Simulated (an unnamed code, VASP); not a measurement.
## TaN in VASP and in the unnamed code

```
Ta N
1.0
     3.12199    0.00000    0.00000
    -1.56099    2.70372    0.00000
     0.00000    0.00000    6.05163
Ta N
2 2
Direct
  0.33333 0.66667 0.03010
  0.66667 0.33333 0.53010
  0.33333 0.66667 0.35490
  0.66667 0.33333 0.85490
```

Alike in both runs: task single point; functional PBEsol; k mesh 15 × 15 × 8; occupations gaussian, width 0.15 eV; no spin polarisation.

```csv
,VASP,unnamed code
version,VASP 6.6.1,unnamed code
potentials or method,"VASP PAW PBE potentials, release 64 (Ta_pv, N)","scalar-relativistic, plane waves, PAW"
plane-wave cutoff (eV),520,520
valence electrons in the cell,32,36
```

VASP gave:

* gap on the k mesh at the Fermi level (eV): none
* pressure (GPa): 0.8
* traceless stress, the component that is largest in VASP (GPa): 0.50
* rms of the force components (eV/Å): 0.015

Problem. Which values does the unnamed code return?

Solution. gap on the k mesh at the Fermi level (eV): none; pressure (GPa): 0.0; traceless stress, the component that is largest in VASP (GPa): 0.04; rms of the force components (eV/Å): 0.001.

VASP's potentials were made for PBE, not for PBEsol, and the unnamed code warns of the same on its side. Atom by atom the forces differ by 0.014 eV/Å (rms over components). A gap of «none» marks a metal or a gap that the smearing closes. With one functional, cell and mesh, what is left measures potentials, basis and numerics. VASP's potentials hold 32 valence electrons a cell and the unnamed code's 36, so a difference there can come from the potentials and not from the codes.

Spin-orbit coupling is off throughout.

Cost of the runs:

- unnamed code: 22 s of wall time on 2 threads of an Arm Neoverse N1, started by `dft run input.yaml --threads 2 --pin off --max-ram 4096MiB --backend cpu --events-out ev --progress --plain --runs-dir out`.

Each run was timed once on a host shared with other jobs, which can slow it. A run may also have computed things that aren't shown. The unnamed code was a development build.
